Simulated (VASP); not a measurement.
A run of VASP 6.6.1 is set up as follows.

INCAR

```
SYSTEM = ZrN
ALGO = Normal ; DIPOL = 0.5 0.5 0.500
EDIFF = 1E-6 ; ENCUT = 520
GGA = PE ; IDIPOL = 3
ISIF = 2 ; ISMEAR = 1
LASPH = .True. ; LCHARG = .False.
LDIPOL = .True. ; LREAL = .False.
LWAVE = .False. ; NBANDS = 44
NELM = 100 ; PREC = Accurate
SIGMA = 0.1
```

File KPOINTS:

```
k-points
0
Gamma
  12 12 1
  0 0 0
```

File POSCAR:

```
ZrN
1.0
    3.2244069000      0.0000000000      0.0000000000
    0.0000000000      3.2244069000      0.0000000000
    0.0000000000      0.0000000000     20.8400000000
Zr N
4 4
Direct
    0.0000000000      0.0000000000      0.3393489143
    0.5000000000      0.5000000000      0.4454356475
    0.0000000000      0.0000000000      0.5545643512
    0.5000000000      0.5000000000      0.6606510867
    0.5000000000      0.5000000000      0.3317034381
    0.0000000000      0.0000000000      0.4436059371
    0.5000000000      0.5000000000      0.5563940632
    0.0000000000      0.0000000000      0.6682965620
```

Potentials or basis: VASP PAW PBE potentials, release 64 (Zr_sv, N).

Launch:

```console
$ cat potpaw_PBE.64/Zr_sv/POTCAR potpaw_PBE.64/N/POTCAR > POTCAR
$ mpirun -np 1 vasp_std > vasp.out
```

Problem. Estimate the largest force.

Solution. 0.016 eV/Å.

Problem. Predict the band gap on the k mesh.

Solution. Zero (bands 34 and 35 overlap by 2.70 eV).

Forces on the atoms (eV/Å):
```
Zr   0.000  0.000 -0.016
Zr   0.000  0.000  0.000
Zr   0.000  0.000  0.000
Zr   0.000  0.000  0.016
N    0.000  0.000 -0.008
N    0.000  0.000  0.004
N    0.000  0.000 -0.004
N    0.000  0.000  0.008
```

Cost: the PBE single point behind this (8 atoms in its input) needed 3 min on one MPI rank of Intel Xeon 6975P-C (Granite Rapids). The host was shared with other jobs, which can slow a run.
